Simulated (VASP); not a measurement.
Write the native input for VASP 6.6.1 that does the following.

- Task: single point
- Functional: LDA
- Potentials or basis: VASP PAW LDA potentials, release 64 (V_sv, O)
- Cutoff: 600 eV
- k mesh: 6 × 6 × 9
- Occupations: fermi-dirac, width 0.05 eV
- Spin: collinear spin, ferromagnetic start
- Starting moments: [2.0, 2.0, 0.0, 0.0, 0.0, 0.0] μB
- Dipole correction: no
- Further INCAR settings: ALGO = Normal; EDIFF = 1e-06; NBANDS = 38

The structure of VO2 lies in POSCAR:

```
VO2
1.0
    4.4769514558      0.0000000000      0.0000000000
    0.0000000000      4.4769514558      0.0000000000
    0.0000000000      0.0000000000      3.0240168340
V O
2 4
Direct
    0.5000000000      0.5000000000      0.5000000000
    0.0000000000      0.0000000000      0.0000000000
    0.2003580000      0.7996420000      0.5000000000
    0.7996420000      0.2003580000      0.5000000000
    0.7003580000      0.7003580000      0.0000000000
    0.2996420000      0.2996420000      0.0000000000
```

These files were run (other wordings do the same):

INCAR

```
PREC = Accurate
ENCUT = 600
EDIFF = 1E-6
ISMEAR = -1
SIGMA = 0.05
LREAL = F
LASPH = T
NELM = 200
ALGO = Normal
ISIF = 2
LWAVE = F
LCHARG = F
ISPIN = 2
MAGMOM = 2 2 0 0 0 0
LORBIT = 11
LMAXMIX = 4
GGA = CA
NBANDS = 38
GGA_COMPAT = F
```

KPOINTS

```
Automatic mesh
0
Gamma
  6 6 9
```

Potentials or basis: VASP PAW LDA potentials, release 64 (V_sv, O).

The run is started by

```sh
$ cat potpaw_LDA.64/V_sv/POTCAR potpaw_LDA.64/O/POTCAR > POTCAR
$ mpirun -np 1 vasp_std > vasp.out
```

It gave:

| Property | Result |
| --- | --- |
| Pressure | -18.3 GPa |
| Largest force | 0.317 eV/Å |
| Band gap on the k mesh | zero (filled and empty bands overlap) |
| Net moment | 2.00 μB per cell |
| Site moments | V +1.02; O -0.04 μB |
| Valence electrons inside the program's atomic spheres | V 11.47; O 5.00 |

Caveat: the stress differs along the axes, from -32 to -11 GPa; semilocal functionals often make such compounds metallic where correlation or magnetic order opens a gap, which also shifts bond lengths.

Wall time 5.4 min on 1 thread of Oxide Virtual Turin-like Processor, with other jobs on the host, peak memory 0.27 GiB.
